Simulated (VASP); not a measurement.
Write the native input for VASP 6.6.1 that does the following.

| Property | Result |
| --- | --- |
| Task | relaxation of cell and atoms |
| Functional | PBE |
| Potentials or basis | VASP PAW PBE potentials, release 64 (Dy_3, Br), 4f in core |
| Cutoff | 500 eV |
| k mesh | 12 × 12 × 10 |
| Occupations | gaussian, width 0.1 eV |
| Spin | no spin polarisation |
| Dipole correction | no |
| Further INCAR settings | ALGO = Normal; EDIFF = 1e-07; IBRION = 2; EDIFFG = -0.01; NSW = 100; ISIF = 3 |

The structure of Dy3Br lies in POSCAR:

```
Dy3Br
1.0
    5.3709812882      0.0000000000      0.0000000000
   -2.6854906441      4.6514062389      0.0000000000
    0.0000000000      0.0000000000      5.2448407842
Dy Br
3 1
Direct
    0.3333333333      0.6666666667      0.0000000000
    0.6666666667      0.3333333333      0.0000000000
    0.0000000000      0.0000000000      0.5000000000
    0.0000000000      0.0000000000      0.0000000000
```

The cell was generated, and may not be a known phase.

These files were run (other wordings do the same):

INCAR

```
SYSTEM = Dy3Br
  ALGO = Normal
  EDIFF = 1E-7
  EDIFFG = -0.01
  ENCUT = 500
  GGA = PE
  GGA_COMPAT = .FALSE.
  IBRION = 2
  ISIF = 3
  ISMEAR = 0
  LASPH = .TRUE.
  LCHARG = .FALSE.
  LMAXMIX = 6
  LREAL = .FALSE.
  LWAVE = .FALSE.
  NELM = 200
  NELMIN = 4
  NSW = 100
  PREC = Accurate
  SIGMA = 0.1
```

KPOINTS

```
k-points
0
G
  12 12 10
  0 0 0
```

Potentials or basis: VASP PAW PBE potentials, release 64 (Dy_3, Br), 4f in core.

Run with:

```sh
$ cat potpaw_PBE.64/Dy_3/POTCAR potpaw_PBE.64/Br/POTCAR > POTCAR
$ mpirun -np 1 vasp_std > vasp.out
```

It gave:

| Property | Result |
| --- | --- |
| Relaxed volume | 33.18 Å³/atom |
| Relaxed cell | a = 5.397 Å, b = 5.397 Å, c = 5.262 Å, α = 90.00°, β = 90.00°, γ = 120.00° |
| Space group after relaxing (to 0.1 Å) | P6/mmm (No. 191) |
| Energy gained by relaxing | 0.5 meV/atom |
| Ionic steps | 4 |
| Pressure after relaxing | 0.0 GPa |
| Band gap on the k mesh | zero (bands 17 and 18 overlap by 0.74 eV) |

Caveat: spin-orbit coupling is left out, which moves the levels of the heavy elements; the 4f electrons are frozen in the core, so they carry no moment and show no levels; the run has no spin polarisation.

Wall time 7 min on 1 thread of AMD EPYC 9R45 96-Core Processor (Zen 5) (shared host), peak memory 0.41 GiB.
